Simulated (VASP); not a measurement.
# B2Pt (P6_3mc) in VASP: single point with PBE+D3(BJ)

Aim: the single point of B2Pt with PBE+D3(BJ).

All numbers are computed with VASP 6.6.1; they aren't measurements. Logs are shortened: lines on timing, memory, paths and dates and some standing lists are left out, and cuts for length are marked.

### 1 The cell of the first run

The structure is hexagonal, space group P6_3mc (No. 186). Conventional cell: a = 3.029 Å, b = 3.029 Å, c = 7.215 Å, α = 90.00°, β = 90.00°, γ = 120.00°. B (site symmetry 3m) has 3 B at 1.79 Å and 4 Pt at 2.11 to 2.30 Å within 2.4 Å. B (site symmetry 3m) has 3 B at 1.79 Å and 6 Pt at 2.45 to 2.58 Å within 2.6 Å. Pt (site symmetry 3m) has 10 B at 2.11 to 2.58 Å within 2.8 Å.

### 2 Single point, PBE+D3(BJ)

POSCAR

```
B2Pt
1.0
    3.0292881564      0.0000000000      0.0000000000
   -1.5146440782      2.6234404988      0.0000000000
    0.0000000000      0.0000000000      7.2154297856
B Pt
4 2
Direct
    0.3333333333      0.6666666667      0.8906377901
    0.0000000000      0.0000000000      0.3353067518
    0.0000000000      0.0000000000      0.8353067518
    0.6666666667      0.3333333333      0.3906377901
    0.6666666667      0.3333333333      0.0975685281
    0.3333333333      0.6666666667      0.5975685281
```

INCAR.step1

```
PREC     = Accurate       # precision mode
ENCUT    = 420            # plane-wave cutoff, eV
EDIFF    = 1E-6           # SCF threshold, eV
ISMEAR   = 0              # smearing method
SIGMA    = 0.1            # smearing width, eV
LREAL    = F              # projectors in reciprocal space
LASPH    = T              # aspherical terms in the spheres
NELM     = 120            # most SCF steps
ALGO     = Normal         # electronic algorithm
ISIF     = 2              # what is computed and relaxed
LWAVE    = F              # write WAVECAR
LCHARG   = T              # write CHGCAR
LMAXMIX  = 4              # l up to which the mixer works
GGA      = PE             # functional
IVDW     = 12             # dispersion correction
NBANDS   = 25             # bands
GGA_COMPAT= F            
NEDOS    = 2001           # points of the DOS
LORBIT   = 11             # projections on sites
```

KPOINTS.step1

```
regular mesh
0
Gamma
  12 12 6
```

INCAR.step2

```
PREC     = Accurate       # precision mode
ENCUT    = 420            # plane-wave cutoff, eV
EDIFF    = 1E-6           # SCF threshold, eV
ISMEAR   = -5             # smearing method
SIGMA    = 0.1            # smearing width, eV
LREAL    = F              # projectors in reciprocal space
LASPH    = T              # aspherical terms in the spheres
NELM     = 120            # most SCF steps
ALGO     = Normal         # electronic algorithm
ISIF     = 2              # what is computed and relaxed
LWAVE    = F              # write WAVECAR
LCHARG   = F              # write CHGCAR
LMAXMIX  = 4              # l up to which the mixer works
GGA      = PE             # functional
IVDW     = 12             # dispersion correction
LORBIT   = 11             # projections on sites
NEDOS    = 1001           # points of the DOS
ICHARG   = 11             # starting density
GGA_COMPAT= F
```

KPOINTS.step2

```
regular mesh
0
Gamma
  18 18 9
```

Potentials or basis: VASP PAW PBE potentials, release 64 (B, Pt).

Started as:

```sh
$ cat potpaw_PBE.64/B/POTCAR potpaw_PBE.64/Pt/POTCAR > POTCAR
$ cp INCAR.step1 INCAR
$ cp KPOINTS.step1 KPOINTS
$ mpirun -np 1 vasp_std > vasp.out
$ cp INCAR.step2 INCAR
$ cp KPOINTS.step2 KPOINTS
$ mpirun -np 1 vasp_std > vasp.out
```

OUTCAR:

```text
PREC = Accurate
   ENCUT = 420
   EDIFF = 1E-6
   ISMEAR = -5
   LREAL = F
   LASPH = T
   NELM = 120
   ISIF = 2
   GGA = PE
   IVDW = 12
   LORBIT = 11
   ICHARG = 11
 IVDW          = 12

 ion  position               nearest neighbor table
   1  0.333  0.667  0.891-   3 1.79   3 1.79   3 1.79   6 2.11   5 2.30   5 2.30   5 2.30
   2  0.000  0.000  0.335-   4 1.79   4 1.79   4 1.79   5 2.45   5 2.45   5 2.45   6 2.58   6 2.58
                             6 2.58
   3  0.000  0.000  0.835-   1 1.79   1 1.79   1 1.79   6 2.45   6 2.45   6 2.45   5 2.58   5 2.58
                             5 2.58
   4  0.667  0.333  0.391-   2 1.79   2 1.79   2 1.79   5 2.11   6 2.30   6 2.30   6 2.30
   5  0.667  0.333  0.098-   4 2.11   1 2.30   1 2.30   1 2.30   2 2.45   2 2.45   2 2.45   3 2.58
                             3 2.58   3 2.58
   6  0.333  0.667  0.598-   1 2.11   4 2.30   4 2.30   4 2.30   3 2.45   3 2.45   3 2.45   2 2.58
                             2 2.58   2 2.58

  LATTYP: Found a hexagonal cell.
 ALAT       =     3.0292881564
 C/A-ratio  =     2.3818895440

  Lattice vectors:

 A1 = (   3.0292881564,   0.0000000000,   0.0000000000)
 A2 = (  -1.5146440782,   2.6234404988,   0.0000000000)
 A3 = (   0.0000000000,   0.0000000000,   7.2154297856)

Analysis of symmetry for initial positions (statically):
=====================================================================
 Subroutine PRICEL returns:
 Original cell was already a primitive cell.

 Routine SETGRP: Setting up the symmetry group for a
 hexagonal supercell.

 Subroutine GETGRP returns: Found 12 space group operations
 (whereof  6 operations were pure point group operations)
 out of a pool of 24 trial point group operations.

The static configuration has the point symmetry C_3v.
 The point group associated with its full space group is C_6v.

Analysis of symmetry for dynamics (positions and initial velocities):
=====================================================================
 Subroutine PRICEL returns:
 Original cell was already a primitive cell.

 Routine SETGRP: Setting up the symmetry group for a
 hexagonal supercell.

 Subroutine GETGRP returns: Found 12 space group operations
 (whereof  6 operations were pure point group operations)
 out of a pool of 24 trial point group operations.

The dynamic configuration has the point symmetry C_3v.
 The point group associated with its full space group is C_6v.

 Subroutine INISYM returns: Found 12 space group operations
 (whereof  6 operations are pure point group operations),
 and found     1 'primitive' translations

[... 121 lines left out ...]
   IALGO  =     38    algorithm
   IMIX   =      4    mixing-type and parameters
     AMIX     =   0.40;   BMIX     =  1.00
     AMIX_MAG =   1.60;   BMIX_MAG =  1.00
  volume/ion in A,a.u.               =       9.56        64.49
  Fermi-wavevector in a.u.,A,eV,Ry     =   1.347825  2.547020 24.716780  1.816632
  Thomas-Fermi vector in A             =   2.475544
   LORBIT       =     11    0 simple, 1 ext, 2 COOP (PROOUT), +10 PAW based schemes
   GGA     = PE    functional components
   LHFCALC =     F    Hartree Fock is set to
   AEXX    =    0.0000 exact exchange contribution
   IVDW    =    12    specifies the selected vdW correction
   LEPSILON=     F    determine dielectric tensor
   LRPA    =     F    only Hartree local field effects (RPA)
 non-spin polarized calculation
 Fermi weights with tetrahedron method with Bloechl corrections
  energy-cutoff  :      420.00
  volume of cell :       57.34
 maximum number of plane-waves:      1140

 number of electron      31.9999998 magnetization

 Free energy of the ion-electron system (eV)
  ---------------------------------------------------
  ext. energy  EPLUGINS =         0.00000000
  ---------------------------------------------------
  free energy    TOTEN  =       -37.22926428 eV

  energy without entropy =      -37.22926428  energy(sigma->0) =      -37.22926428

 E-fermi :   9.8575     XC(G=0): -12.8427

 val. band max:        9.8924187906   @ k =   0.1111   0.0556   0.4444
 cond. band min:       9.8110157996   @ k =   0.3333   0.1667   0.3333
 fundamental gap:     -0.0814029910
 Fermi energy:         9.8575431308

 k-point     1 :       0.0000    0.0000    0.0000
  band No.  band energies     occupation
      1      -4.5301      2.00000
      2      -2.5935      2.00000
      3       0.0180      2.00000
      4       2.8407      2.00000
      5       4.8702      2.00000
      6       4.9010      2.00000
[... 541 lines left out ...]
     19      13.7884      0.00000
     20      14.5117      0.00000

 [... further k-points ...]

------------------------ aborting loop because EDIFF is reached ----------------------------------------

 Edisp (eV)   -2.42660

 E8    (eV) :    -0.9875

  FORCE on cell =-STRESS in cart. coord.  units (eV):
  Direction    XX          YY          ZZ          XY          YZ          ZX
  --------------------------------------------------------------------------------------
  -------------------------------------------------------------------------------------
  Total      -0.23948    -0.23948    -0.40294    -0.00000     0.00000     0.00000
  in kB      -6.69111    -6.69111   -11.25839    -0.00000     0.00000     0.00000
  external pressure =       -8.21 kB  Pullay stress =        0.00 kB

 VOLUME and BASIS-vectors are now :
 -----------------------------------------------------------------------------
  energy-cutoff  :      420.00
  volume of cell :       57.34
      direct lattice vectors                 reciprocal lattice vectors
     3.029288156  0.000000000  0.000000000     0.330110557  0.190589419  0.000000000
    -1.514644078  2.623440499  0.000000000     0.000000000  0.381178838  0.000000000
     0.000000000  0.000000000  7.215429786     0.000000000  0.000000000  0.138591883

 POSITION                                       TOTAL-FORCE (eV/Angst)
 -----------------------------------------------------------------------------------
     -0.00000      1.74896      6.42633        -0.000000     -0.000000     -0.023042
      0.00000      0.00000      2.41938         0.000000     -0.000000      0.037742
      0.00000      0.00000      6.02710         0.000000     -0.000000      0.037742
      1.51464      0.87448      2.81862         0.000000     -0.000000     -0.023042
      1.51464      0.87448      0.70400         0.000000     -0.000000     -0.014700
     -0.00000      1.74896      4.31171        -0.000000      0.000000     -0.014700
 -----------------------------------------------------------------------------------
    total drift:                                0.000000      0.000000     -0.001275

  FREE ENERGIE OF THE ION-ELECTRON SYSTEM (eV)
  ---------------------------------------------------
  free  energy   TOTEN  =       -39.6558650174 eV

  energy  without entropy=      -39.6558650174  energy(sigma->0) =      -39.65586502

 total charge

# of ion       s       p       d       tot
------------------------------------------
    1        0.674   1.275   0.000   1.949
    2        0.669   1.114   0.000   1.783
    3        0.669   1.114   0.000   1.783
    4        0.674   1.275   0.000   1.949
    5        0.643   0.702   8.142   9.487
    6        0.643   0.702   8.142   9.487
--------------------------------------------------
tot          3.972   6.182  16.284  26.438
```

OUTCAR.step1:

```text
PREC = Accurate
   ENCUT = 420
   EDIFF = 1E-6
   ISMEAR = 0
   LREAL = F
   LASPH = T
   NELM = 120
   ISIF = 2
[... 925 lines left out ...]

  FREE ENERGIE OF THE ION-ELECTRON SYSTEM (eV)
  ---------------------------------------------------
  free  energy   TOTEN  =       -39.6634573071 eV

  energy  without entropy=      -39.6529307257  energy(sigma->0) =      -39.65819402

 total charge

# of ion       s       p       d       tot
------------------------------------------
    1        0.674   1.272   0.000   1.945
    2        0.671   1.111   0.000   1.782
    3        0.671   1.111   0.000   1.782
    4        0.674   1.272   0.000   1.945
    5        0.644   0.703   8.146   9.493
    6        0.644   0.703   8.146   9.493
--------------------------------------------------
tot          3.978   6.170  16.292  26.440
```

OSZICAR.step1:

```text
N       E                     dE             d eps       ncg     rms          rms(c)
DAV:   1     0.112380982131E+03    0.11238E+03   -0.13612E+04  3800   0.102E+03
DAV:   2    -0.385608158326E+02   -0.15094E+03   -0.13990E+03  4441   0.231E+02
DAV:   3    -0.435207844102E+02   -0.49600E+01   -0.48351E+01  4860   0.393E+01
DAV:   4    -0.435685150675E+02   -0.47731E-01   -0.47625E-01  4414   0.392E+00
DAV:   5    -0.435691537020E+02   -0.63863E-03   -0.63833E-03  4923   0.432E-01    0.286E+01
DAV:   6    -0.380097702425E+02    0.55594E+01   -0.22232E+01  4513   0.396E+01    0.158E+01
DAV:   7    -0.372866505598E+02    0.72312E+00   -0.38547E+00  4307   0.173E+01    0.740E+00
DAV:   8    -0.372457494776E+02    0.40901E-01   -0.15498E-01  4684   0.245E+00    0.207E+00
DAV:   9    -0.372374587042E+02    0.82908E-02   -0.18066E-02  4380   0.123E+00    0.198E-01
DAV:  10    -0.372368869471E+02    0.57176E-03   -0.28917E-03  4307   0.355E-01    0.710E-02
DAV:  11    -0.372368638190E+02    0.23128E-04   -0.25981E-04  4338   0.143E-01    0.269E-02
DAV:  12    -0.372368563039E+02    0.75151E-05   -0.22470E-05  4670   0.420E-02    0.649E-03
DAV:  13    -0.372368565692E+02   -0.26533E-06   -0.22682E-06  3612   0.952E-03
   1 F= -.39663457E+02 E0= -.39658194E+02  d E =-.105266E-01
```

Wall time 3.5 min (1 thread of Intel Xeon (Emerald Rapids), shared host); peak memory 0.26 GiB.

What came out:

```yaml
Valence_electrons_inside_the_program's_atomic_spheres: B 1.95, 1.78 (each value once); Pt 9.49
Dispersion_energy_per_atom: -0.404 eV
```

Caveat: spin-orbit coupling is left out, which moves the levels of the heavy elements.
